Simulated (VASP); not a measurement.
Wanted: the native input for a VASP 6.6.1 run.

- Task: relaxation of the atoms
- Functional: PBE
- Potentials or basis: VASP PAW PBE potentials, release 64 (Pb_d)
- Cutoff: 520 eV
- k mesh: 9 × 9 × 1
- Occupations: gaussian, width 0.1 eV
- Spin: no spin polarisation
- Dipole correction: yes
- Atoms held fixed (from 0): [0]
- Further INCAR settings: ALGO = Normal; EDIFF = 1e-07; IBRION = 2; EDIFFG = -0.03; NSW = 70

The structure of Pb lies in POSCAR:

```
Pb
1.0
    3.5647511668      0.0000000000      0.0000000000
   -1.7823755834      3.0871650686      0.0000000000
    0.0000000000      0.0000000000     16.9106071395
Pb
2
Selective dynamics
Direct
    0.6666666667      0.3333333333      0.4139413767  F F F
    0.3333333333      0.6666666667      0.5860586233  T T T
```

These files were run (other wordings do the same):

INCAR

```
SYSTEM = Pb
PREC = Accurate
ENCUT = 520
EDIFF = 1E-7
ISMEAR = 0
SIGMA = 0.1
LREAL = .FALSE.
LASPH = .TRUE.
NELM = 60
ALGO = Normal
ISIF = 2
LWAVE = .FALSE.
LCHARG = .FALSE.
LDIPOL = .TRUE.
IDIPOL = 3
DIPOL = 0.5 0.5 0.500
GGA = PE
IBRION = 2
NSW = 70
EDIFFG = -0.03
```

KPOINTS

```
regular mesh
0
G
  9 9 1
  0 0 0
```

Potentials or basis: VASP PAW PBE potentials, release 64 (Pb_d).

The run is started by

```console
$ cat potpaw_PBE.64/Pb_d/POTCAR > POTCAR
$ mpirun -np 1 vasp_std > vasp.out
```

Results of the run:

```json
{
 "Energy gained by relaxing": "55.7 meV/atom",
 "Ionic steps": "6",
 "Band gap on the k mesh": "zero (bands 14 and 15 overlap by 2.99 eV)"
}
```

Caveat: spin-orbit coupling is left out, which moves the levels of the heavy elements.

Run time: 5.8 min on 1 thread of AMD EPYC 7R13 Processor (Zen 3) (shared host), peak memory 0.27 GiB.
